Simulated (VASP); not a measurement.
# AcP (Pm-3m) in VASP: further runs

The runs below take AcP through single point, with PBE.

Everything below comes from runs of VASP 6.6.1. Logs are shortened: lines on timing, memory, paths and dates and some standing lists are left out, and cuts for length are marked.

## 1. The cell of the first run

Symmetry: Pm-3m, No. 221, cubic system. Conventional cell: a = 3.770 Å, b = 3.770 Å, c = 3.770 Å, α = 90.00°, β = 90.00°, γ = 90.00°. Within 4.3 Å of Ac (site symmetry m-3m) lie 8 P at 3.27 Å and 6 Ac at 3.77 Å. P (site symmetry m-3m) has 8 Ac at 3.27 Å and 6 P at 3.77 Å within 4.3 Å.

## 2. Single point, PBE (26.79 Å³/atom)

Input file INCAR:

```
SYSTEM = AcP
  ALGO = Normal
  EDIFF = 1E-6
  ENCUT = 500
  GGA = PE
  GGA_COMPAT = .FALSE.
  ISIF = 2
  ISMEAR = 0
  LASPH = .TRUE.
  LCHARG = .FALSE.
  LMAXMIX = 6
  LREAL = .FALSE.
  LWAVE = .FALSE.
  NBANDS = 15
  NELM = 200
  PREC = Accurate
  SIGMA = 0.05
```

Input file KPOINTS:

```
k-points
0
G
  6 6 6
  0 0 0
```

Input file POSCAR:

```
AcP
1.0
    3.7701524683      0.0000000000      0.0000000000
    0.0000000000      3.7701524683      0.0000000000
    0.0000000000      0.0000000000      3.7701524683
Ac P
1 1
Direct
    0.0000000000      0.0000000000      0.0000000000
    0.5000000000      0.5000000000      0.5000000000
```

Potentials or basis: VASP PAW PBE potentials, release 64 (Ac, P).

Run with:

```console
> cat potpaw_PBE.64/Ac/POTCAR potpaw_PBE.64/P/POTCAR > POTCAR
> mpirun -np 1 vasp_std > vasp.out
```

OUTCAR:

```text
SYSTEM = AcP
   EDIFF = 1E-6
   ENCUT = 500
   GGA = PE
   ISIF = 2
   ISMEAR = 0
   LASPH = .TRUE.
   LREAL = .FALSE.
   NELM = 200
   PREC = Accurate

 ion  position               nearest neighbor table
   1  0.000  0.000  0.000-   2 3.27   2 3.27   2 3.27   2 3.27   2 3.27   2 3.27   2 3.27   2 3.27

   2  0.500  0.500  0.500-   1 3.27   1 3.27   1 3.27   1 3.27   1 3.27   1 3.27   1 3.27   1 3.27

  LATTYP: Found a simple cubic cell.
 ALAT       =     3.7701524683

  Lattice vectors:

 A1 = (   3.7701524683,   0.0000000000,   0.0000000000)
 A2 = (   0.0000000000,   3.7701524683,   0.0000000000)
 A3 = (   0.0000000000,   0.0000000000,   3.7701524683)

Analysis of symmetry for initial positions (statically):
=====================================================================
 Subroutine PRICEL returns:
 Original cell was already a primitive cell.

 Routine SETGRP: Setting up the symmetry group for a
 simple cubic supercell.

 Subroutine GETGRP returns: Found 48 space group operations
 (whereof 48 operations were pure point group operations)
 out of a pool of 48 trial point group operations.

The static configuration has the point symmetry O_h .

Analysis of symmetry for dynamics (positions and initial velocities):
=====================================================================
 Subroutine PRICEL returns:
 Original cell was already a primitive cell.

 Routine SETGRP: Setting up the symmetry group for a
 simple cubic supercell.

 Subroutine GETGRP returns: Found 48 space group operations
 (whereof 48 operations were pure point group operations)
 out of a pool of 48 trial point group operations.

The dynamic configuration has the point symmetry O_h .

 Subroutine INISYM returns: Found 48 space group operations
 (whereof 48 operations are pure point group operations),
 and found     1 'primitive' translations

----------------------------------------------------------------------------------------

                                     Primitive cell

  volume of cell :      53.5891

  direct lattice vectors                    reciprocal lattice vectors
     3.770152468  0.000000000  0.000000000     0.265241262  0.000000000  0.000000000
     0.000000000  3.770152468  0.000000000     0.000000000  0.265241262  0.000000000
     0.000000000  0.000000000  3.770152468     0.000000000  0.000000000  0.265241262

  length of vectors
     3.770152468  3.770152468  3.770152468     0.265241262  0.265241262  0.265241262

  position of ions in fractional coordinates (direct lattice)
     0.000000000  0.000000000  0.000000000
     0.500000000  0.500000000  0.500000000

  ion indices of the primitive-cell ions
   primitive index   ion index
                 1           1
                 2           2

----------------------------------------------------------------------------------------

 KPOINTS: k-points

Automatic generation of k-mesh.
 Grid dimensions read from file:
 generate k-points for:    6    6    6

 Generating k-lattice:

  Cartesian coordinates                     Fractional coordinates (reciprocal lattice)
     0.044206877  0.000000000  0.000000000     0.166666667  0.000000000  0.000000000
     0.000000000  0.044206877  0.000000000     0.000000000  0.166666667  0.000000000
     0.000000000  0.000000000  0.044206877     0.000000000  0.000000000  0.166666667

  Length of vectors
     0.044206877  0.044206877  0.044206877

  Shift w.r.t. Gamma in fractional coordinates (k-lattice)
     0.000000000  0.000000000  0.000000000

 Subroutine IBZKPT returns following result:
 ===========================================

 Found     20 irreducible k-points:

 Following reciprocal coordinates:
            Coordinates               Weight
  0.000000  0.000000  0.000000      1.000000
  0.166667  0.000000  0.000000      6.000000
  0.333333  0.000000  0.000000      6.000000
  0.500000  0.000000  0.000000      3.000000
  0.166667  0.166667  0.000000     12.000000
  0.333333  0.166667  0.000000     24.000000
[... 12 lines left out ...]
  0.500000  0.500000  0.333333      6.000000
  0.500000  0.500000  0.500000      1.000000
   k-points           NKPTS =     20   k-points in BZ     NKDIM =     20   number of bands    NBANDS=     15
   number of dos      NEDOS =    301   number of ions     NIONS =      2
   total plane-waves  NPLWV =  21952
   dimension x,y,z NGX =    28 NGY =   28 NGZ =   28
   dimension x,y,z NGXF=    56 NGYF=   56 NGZF=   56
   ions per type =               1   1
   NGX,Y,Z   is equivalent  to a cutoff of  12.35, 12.35, 12.35 a.u.
   NGXF,Y,Z  is equivalent  to a cutoff of  24.69, 24.69, 24.69 a.u.
 SYSTEM =  AcP
   PREC   = accura    normal or accurate (medium, high low for compatibility)
   ISTART =      0    job   : 0-new  1-cont  2-samecut
   ICHARG =      2    charge: 1-file 2-atom 10-const
   ISPIN  =      1    spin polarized calculation?
   LNONCOLLINEAR =      F non collinear calculations
   LSORBIT =      F    spin-orbit coupling
[... 27 lines left out ...]
   IVDW    =     0    specifies the selected vdW correction
   LEPSILON=     F    determine dielectric tensor
   LRPA    =     F    only Hartree local field effects (RPA)
 non-spin polarized calculation
 Gauss-broadening in eV      SIGMA  =   0.05
  energy-cutoff  :      500.00
  volume of cell :       53.59
 maximum number of plane-waves:      1388
 NGX is ok and might be reduce to    28
   NGX = 13   NGY = 13   NGZ = 13

 number of electron      15.9999999 magnetization

 Free energy of the ion-electron system (eV)
  ---------------------------------------------------
  ext. energy  EPLUGINS =         0.00000000
  ---------------------------------------------------
  free energy    TOTEN  =       -11.65727236 eV

  energy without entropy =      -11.65543321  energy(sigma->0) =      -11.65635279

 E-fermi :   7.1511     XC(G=0): -10.3302

 val. band max:        7.1407298534   @ k =   0.5000   0.5000   0.0000
 cond. band min:       7.3472680441   @ k =   0.3333   0.0000   0.0000
 fundamental gap:      0.2065381907
 Fermi energy:         7.1510948199

 k-point     1 :       0.0000    0.0000    0.0000
  band No.  band energies     occupation
      1     -27.8863      2.00000
      2      -7.2177      2.00000
      3      -7.2177      2.00000
      4      -7.2177      2.00000
      5      -2.7907      2.00000
      6       6.6293      2.00000
      7       6.6293      2.00000
      8       7.4032      0.00000
      9       7.4032      0.00000
     10       7.4032      0.00000
     11      10.4615      0.00000
     12      12.2211      0.00000
     13      12.2211      0.00000
     14      12.2211      0.00000
     15      12.6627      0.00000

 k-point     2 :       0.1667    0.0000    0.0000
  band No.  band energies     occupation
      1     -27.8703      2.00000
      2      -7.6305      2.00000
      3      -7.1822      2.00000
      4      -7.1822      2.00000
      5      -2.3523      2.00000
      6       5.6006      2.00000
      7       6.8264      2.00000
      8       7.1340      1.37149
      9       7.1340      1.37149
     10       7.9911      0.00000
     11      11.7093      0.00000
     12      11.7584      0.00000
     13      11.8140      0.00000
     14      11.8140      0.00000
     15      12.6374      0.00000

 k-point     3 :       0.3333    0.0000    0.0000
  band No.  band energies     occupation
      1     -27.8380      2.00000
      2      -8.3048      2.00000
      3      -7.1098      2.00000
      4      -7.1098      2.00000
      5      -1.4950      2.00000
      6       3.8430      2.00000
      7       6.6137      2.00000
      8       6.6137      2.00000
      9       7.3473      0.00000
     10      10.1057      0.00000
     11      10.6258      0.00000
     12      11.8302      0.00000
     13      11.8302      0.00000
     14      12.5977      0.00000
     15      13.4815      0.00000
[... 271 lines left out ...]
 k-point    19 :       0.5000    0.5000    0.3333
  band No.  band energies     occupation
      1     -27.7147      2.00000
      2      -8.0705      2.00000
      3      -8.0705      2.00000
      4      -7.7727      2.00000
      5      -1.2120      2.00000
      6       3.9213      2.00000
      7       3.9213      2.00000
      8       4.2419      2.00000
      9      10.6511      0.00000
     10      11.9950      0.00000
     11      11.9950      0.00000
     12      13.0718      0.00000
     13      13.0718      0.00000
     14      13.1753      0.00000
     15      13.3859      0.00000

 k-point    20 :       0.5000    0.5000    0.5000
  band No.  band energies     occupation
      1     -27.6995      2.00000
      2      -8.0144      2.00000
      3      -8.0144      2.00000
      4      -8.0144      2.00000
      5      -0.9394      2.00000
      6       3.5071      2.00000
      7       3.5071      2.00000
      8       3.5071      2.00000
      9      12.1847      0.00000
     10      12.1847      0.00000
     11      12.1847      0.00000
     12      13.4500      0.00000
     13      13.4500      0.00000
     14      13.4500      0.00000
     15      13.4563      0.00000

------------------------ aborting loop because EDIFF is reached ----------------------------------------

  FORCE on cell =-STRESS in cart. coord.  units (eV):
  Direction    XX          YY          ZZ          XY          YZ          ZX
  --------------------------------------------------------------------------------------
  -------------------------------------------------------------------------------------
  Total       -0.0065663     -0.0065663     -0.0065663      0.0000000      0.0000000      0.0000000
  in kB       -0.1963150     -0.1963150     -0.1963150      0.0000000      0.0000000      0.0000000
  external PRESSURE =      -0.1963150 kB  Pullay stress =       0.0000000 kB

 VOLUME and BASIS-vectors are now :
 -----------------------------------------------------------------------------
  energy-cutoff  :      500.00
  volume of cell :       53.59
      direct lattice vectors                 reciprocal lattice vectors
     3.770152468  0.000000000  0.000000000     0.265241262  0.000000000  0.000000000
     0.000000000  3.770152468  0.000000000     0.000000000  0.265241262  0.000000000
     0.000000000  0.000000000  3.770152468     0.000000000  0.000000000  0.265241262

 POSITION                                       TOTAL-FORCE (eV/Angst)
 -----------------------------------------------------------------------------------
      0.00000      0.00000      0.00000         0.000000      0.000000      0.000000
      1.88508      1.88508      1.88508         0.000000      0.000000      0.000000
 -----------------------------------------------------------------------------------
    total drift:                               -0.000000      0.000000      0.000000

  FREE ENERGIE OF THE ION-ELECTRON SYSTEM (eV)
  ---------------------------------------------------
  free  energy   TOTEN  =       -11.6572723636 eV

  energy  without entropy=      -11.6554332141  energy(sigma->0) =      -11.65635279
```

Run time: 29 s. Hardware: 1 thread of Intel Xeon 8259CL, shared host; peak memory 0.17 GiB.

What came out:

```
Free energy            : -11.6573 eV
Pressure               : 0.0 GPa
Band gap on the k mesh : zero (bands 8 and 9 overlap by 0.27 eV)
```

Levels at points of the mesh, in eV from the Fermi level:
| k point | band 6 | band 7 | band 8 | band 9 | band 10 | band 11 |
| --- | --- | --- | --- | --- | --- | --- |
| (0.00, 0.00, 0.00) | -0.52 | -0.52 | 0.25 | 0.25 | 0.25 | 3.31 |
| (0.50, 0.00, 0.00) | -4.14 | -0.79 | -0.79 | 0.60 | 2.82 | 4.57 |
| (0.50, 0.50, 0.00) | -1.47 | -1.47 | -0.01 | 0.29 | 2.80 | 2.80 |
| (0.50, 0.50, 0.50) | -3.64 | -3.64 | -3.64 | 5.03 | 5.03 | 5.03 |

Caveat: spin-orbit coupling is left out, which moves the levels of the heavy elements.

## 3. Single point, PBE (28.47 Å³/atom)

This run uses another cell than the first one, of 28.47 Å³/atom.

Input file INCAR:

```
PREC = Accurate
ENCUT = 500
EDIFF = 1E-6
ISMEAR = 0
SIGMA = 0.05
LREAL = False
LASPH = True
NELM = 200
ALGO = Normal
ISIF = 2
LWAVE = False
LCHARG = False
GGA = PE
NBANDS = 15
GGA_COMPAT = False
LMAXMIX = 6
```

Input file KPOINTS:

```
regular mesh
0
Gamma
  6 6 6
```

Input file POSCAR:

```
AcP
1.0
    3.8473749185      0.0000000000      0.0000000000
    0.0000000000      3.8473749185      0.0000000000
    0.0000000000      0.0000000000      3.8473749185
Ac P
1 1
Direct
    0.0000000000      0.0000000000      0.0000000000
    0.5000000000      0.5000000000      0.5000000000
```

Potentials or basis: VASP PAW PBE potentials, release 64 (Ac, P).

Run with:

```console
> cat potpaw_PBE.64/Ac/POTCAR potpaw_PBE.64/P/POTCAR > POTCAR
> mpirun -np 1 vasp_std > vasp.out
```

It took 22 s on 1 thread of Intel Xeon 8259CL, shared host; peak memory 0.17 GiB.

It converged, with:

| Quantity | Value |
| --- | --- |
| Free energy | -11.6169 eV |
| Pressure | -3.7 GPa |
| Band gap on the k mesh | zero (bands 8 and 9 overlap by 0.24 eV) |

Levels at points of the mesh, in eV from the Fermi level:
| k point | band 4 | band 5 | band 6 | band 7 | band 8 | band 9 | band 10 | band 11 | band 12 | band 13 |
| --- | --- | --- | --- | --- | --- | --- | --- | --- | --- | --- |
| (0.00, 0.00, 0.00) | -14.56 | -9.73 | -0.39 | -0.39 | 0.21 | 0.21 | 0.21 | 2.76 | 4.96 | 4.96 |
| (0.50, 0.00, 0.00) | -14.44 | -8.20 | -3.96 | -0.71 | -0.71 | 0.63 | 2.92 | 4.45 | 4.73 | 4.73 |
| (0.50, 0.50, 0.00) | -14.34 | -8.80 | -1.47 | -1.47 | -0.01 | 0.32 | 2.66 | 2.75 | 2.75 | 4.67 |
| (0.50, 0.50, 0.50) | -15.23 | -8.04 | -3.38 | -3.38 | -3.38 | 4.81 | 4.81 | 4.81 | 6.03 | 6.07 |

Caveat: the cell stands under tension; spin-orbit coupling is left out, which moves the levels of the heavy elements.

## 4. Single point, PBE

This run uses another cell than the first one, of 31.55 Å³/atom.

Input file INCAR:

```
  PREC = Accurate
  ENCUT = 500
  EDIFF = 1E-6
  ISMEAR = 0
  SIGMA = 0.05
  LREAL = False
  LASPH = True
  NELM = 200
  ALGO = Normal
  ISIF = 2
  LWAVE = False
  LCHARG = False
  GGA = PE
  NBANDS = 15
  GGA_COMPAT = False
  LMAXMIX = 6
```

Input file KPOINTS:

```
Automatic mesh
0
Gamma
  6 6 6
```

Input file POSCAR:

```
AcP
1.0
    3.9812132359      0.0000000000      0.0000000000
    0.0000000000      3.9812132359      0.0000000000
    0.0000000000      0.0000000000      3.9812132359
Ac P
1 1
Direct
    0.0000000000      0.0000000000      0.0000000000
    0.5000000000      0.5000000000      0.5000000000
```

Run with:

```console
> cat potpaw_PBE.64/Ac/POTCAR potpaw_PBE.64/P/POTCAR > POTCAR
> mpirun -np 1 vasp_std > vasp.out
```

Run time: 33 s. Hardware: 1 thread of Intel Xeon 8259CL, shared host; peak memory 0.19 GiB.

The run converged. Its results:

```yaml
Free_energy: -11.3875 eV
Pressure: -7.9 GPa
Band_gap_on_the_k_mesh: zero (bands 8 and 9 overlap by 0.19 eV)
```

Levels at points of the mesh, in eV from the Fermi level:
```csv
k point,band 4,band 5,band 6,band 7,band 8,band 9,band 10,band 11,band 12,band 13
"(0.00, 0.00, 0.00)",-14.91,-9.44,-0.23,-0.23,0.13,0.13,0.13,1.91,4.73,4.74
"(0.50, 0.00, 0.00)",-14.83,-8.27,-3.70,-0.63,-0.63,0.64,3.03,4.19,4.52,4.52
"(0.50, 0.50, 0.00)",-14.76,-8.60,-1.47,-1.47,-0.04,0.31,2.32,2.62,2.62,4.40
"(0.50, 0.50, 0.50)",-15.41,-8.01,-3.01,-3.01,-3.01,4.42,4.42,4.42,5.56,5.66
```

Caveat: the cell stands under tension; spin-orbit coupling is left out, which moves the levels of the heavy elements.

## 5. Single point, PBE (25.30 Å³/atom)

This run uses another cell than the first one, of 25.30 Å³/atom.

Input file INCAR:

```
PREC = Accurate ; ENCUT = 500
EDIFF = 1E-6 ; ISMEAR = 0
SIGMA = 0.05 ; LREAL = F
LASPH = T ; NELM = 200
ALGO = Normal ; ISIF = 2
LWAVE = F ; LCHARG = F
GGA = PE ; NBANDS = 15
GGA_COMPAT = F ; LMAXMIX = 6
```

Input file KPOINTS:

```
regular mesh
0
Gamma
  10 10 10
```

Input file POSCAR:

```
AcP
1.0
    3.6987292316      0.0000000000      0.0000000000
    0.0000000000      3.6987292316      0.0000000000
    0.0000000000      0.0000000000      3.6987292316
Ac P
1 1
Direct
    0.0000000000      0.0000000000      0.0000000000
    0.5000000000      0.5000000000      0.5000000000
```

Run with:

```console
> cat potpaw_PBE.64/Ac/POTCAR potpaw_PBE.64/P/POTCAR > POTCAR
> mpirun -np 1 vasp_std > vasp.out
```

Run time: 56 s. Hardware: 1 thread of Intel Xeon 8259CL, shared host; peak memory 0.2 GiB.

The run converged. Its results:

| Quantity | Value |
| --- | --- |
| Free energy | -11.6310 eV |
| Pressure | 4.2 GPa |
| Band gap on the k mesh | zero (bands 8 and 9 overlap by 0.42 eV) |

Levels at points of the mesh, in eV from the Fermi level:
| k point | band 4 | band 5 | band 6 | band 7 | band 8 | band 9 | band 10 | band 11 | band 12 | band 13 |
| --- | --- | --- | --- | --- | --- | --- | --- | --- | --- | --- |
| (0.00, 0.00, 0.00) | -14.25 | -10.22 | -0.72 | -0.72 | 0.23 | 0.23 | 0.23 | 3.80 | 5.10 | 5.10 |
| (0.50, 0.00, 0.00) | -14.07 | -8.15 | -4.39 | -0.94 | -0.94 | 0.50 | 2.63 | 4.62 | 4.86 | 4.86 |
| (0.50, 0.50, 0.00) | -13.93 | -9.21 | -1.54 | -1.54 | -0.08 | 0.19 | 2.78 | 2.78 | 2.99 | 4.90 |
| (0.50, 0.50, 0.50) | -15.18 | -8.23 | -3.98 | -3.98 | -3.98 | 5.18 | 5.18 | 5.18 | 6.46 | 6.46 |

Caveat: the cell stands under pressure; spin-orbit coupling is left out, which moves the levels of the heavy elements.

## 6. Single point, PBE (25.70 Å³/atom)

This run uses another cell than the first one, of 25.70 Å³/atom.

Input file INCAR:

```
ALGO = Normal ; EDIFF = 1E-6
ENCUT = 500 ; GGA = PE
GGA_COMPAT = F ; ISIF = 2
ISMEAR = 0 ; LASPH = T
LCHARG = F ; LMAXMIX = 6
LREAL = F ; LWAVE = F
NBANDS = 15 ; NELM = 200
PREC = Accurate ; SIGMA = 0.05
```

Input file KPOINTS:

```
k-points
0
Gamma
  10 10 10
```

Input file POSCAR:

```
AcP
1.0
    3.7181965861      0.0000000000      0.0000000000
    0.0000000000      3.7181965861      0.0000000000
    0.0000000000      0.0000000000      3.7181965861
Ac P
1 1
Direct
    0.0000000000      0.0000000000      0.0000000000
    0.5000000000      0.5000000000      0.5000000000
```

Potentials or basis: VASP PAW PBE potentials, release 64 (Ac, P).

Run with:

```console
> cat potpaw_PBE.64/Ac/POTCAR potpaw_PBE.64/P/POTCAR > POTCAR
> mpirun -np 1 vasp_std > vasp.out
```

Wall time 63 s (1 thread of Intel Xeon 8259CL, shared host); peak memory 0.2 GiB.

It converged, with:

```yaml
Free_energy: -11.6489 eV
Pressure: 2.9 GPa
Band_gap_on_the_k_mesh: zero (bands 8 and 9 overlap by 0.40 eV)
```

Levels at points of the mesh, in eV from the Fermi level:
```tsv
k point	band 6	band 7	band 8	band 9	band 10	band 11
(0.00, 0.00, 0.00)	-0.69	-0.69	0.21	0.21	0.21	3.64
(0.50, 0.00, 0.00)	-4.34	-0.92	-0.92	0.51	2.66	4.59
(0.50, 0.50, 0.00)	-1.54	-1.54	-0.08	0.19	2.77	2.77
(0.50, 0.50, 0.50)	-3.91	-3.91	-3.91	5.12	5.12	5.12
```

Caveat: spin-orbit coupling is left out, which moves the levels of the heavy elements.

## 7. Overview

| cell | k mesh | gap on the mesh (eV) | pressure (GPa) |
| --- | --- | --- | --- |
| a = 3.770 Å, 2 atoms | 6 × 6 × 6 | none | 0.0 |
| a = 3.847 Å, 2 atoms | 6 × 6 × 6 | none | -3.7 |
| a = 3.981 Å, 2 atoms | 6 × 6 × 6 | none | -7.9 |
| a = 3.699 Å, 2 atoms | 10 × 10 × 10 | none | 4.2 |
| a = 3.718 Å, 2 atoms | 10 × 10 × 10 | none | 2.9 |

Alike in all rows: task single point; level PBE; potentials or basis VASP PAW PBE potentials, release 64 (Ac, P); no spin polarisation; cutoff (eV) 500; smearing gaussian 0.05 eV.

Caveats: spin-orbit coupling is left out, which moves the levels of the heavy elements; the cell stands under tension (at least some runs); the cell stands under pressure (at least some runs).

Total energies depend on the potentials used, so only differences within one code and one set of settings carry meaning.

The gap in the log of VASP goes by the Fermi energy; the results here count the filled bands.